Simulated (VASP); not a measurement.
Write the native input for VASP 6.6.1 that does the following.

| Quantity | Value |
| --- | --- |
| Task | single point |
| Functional | PBEsol |
| Potentials or basis | VASP PAW PBE potentials, release 64 (W_sv, S) |
| Cutoff | 520 eV |
| k mesh | 12 × 12 × 1 |
| Occupations | gaussian, width 0.02 eV |
| Spin | no spin polarisation |
| Dipole correction | no |
| Further INCAR settings | ALGO = Normal; EDIFF = 1e-07; NBANDS = 49 |

The structure of WS2 lies in POSCAR:

```
WS2
1.0
    3.1459399517      0.0000000000      0.0000000000
   -1.5729699759      2.7244639170      0.0000000000
    0.0000000000      0.0000000000     28.3508104559
W S
3 6
Direct
    0.6666666667      0.3333333333      0.6597119737
    0.3333333333      0.6666666667      0.8836411556
    0.3333333333      0.6666666667      0.4358248601
    0.6666666667      0.3333333333      0.9388979177
    0.6666666667      0.3333333333      0.4911235363
    0.3333333333      0.6666666667      0.7150063318
    0.6666666667      0.3333333333      0.8283426687
    0.6666666667      0.3333333333      0.3805679253
    0.3333333333      0.6666666667      0.6044176208
```

These files were run (other wordings do the same):

INCAR

```
  PREC = Accurate
  ENCUT = 520
  EDIFF = 1E-7
  ISMEAR = 0
  SIGMA = 0.02
  LREAL = F
  LASPH = T
  NELM = 80
  ALGO = Normal
  ISIF = 2
  LWAVE = F
  LCHARG = F
  GGA = PS
  NBANDS = 49
```

KPOINTS

```
regular mesh
0
Gamma
  12 12 1
```

Potentials or basis: VASP PAW PBE potentials, release 64 (W_sv, S).

Run with:

```console
$ cat potpaw_PBE.64/W_sv/POTCAR potpaw_PBE.64/S/POTCAR > POTCAR
$ mpirun -np 1 vasp_std > vasp.out
```

It gave:

The largest force is 0.023 eV/Å. The band gap on the k mesh is 1.34 eV (least direct gap 1.89 eV).

Caveat: there is no dipole correction, which matters where the two faces differ; the PAW data sets were made with another functional, which shifts forces and pressure a little; spin-orbit coupling is left out, which moves the levels of the heavy elements.

Run time: 5.8 min on 1 thread of Intel(R) Xeon(R) Platinum 8259CL CPU @ 2.50GHz (Skylake/Cascade Lake) (shared host), peak memory 0.43 GiB.
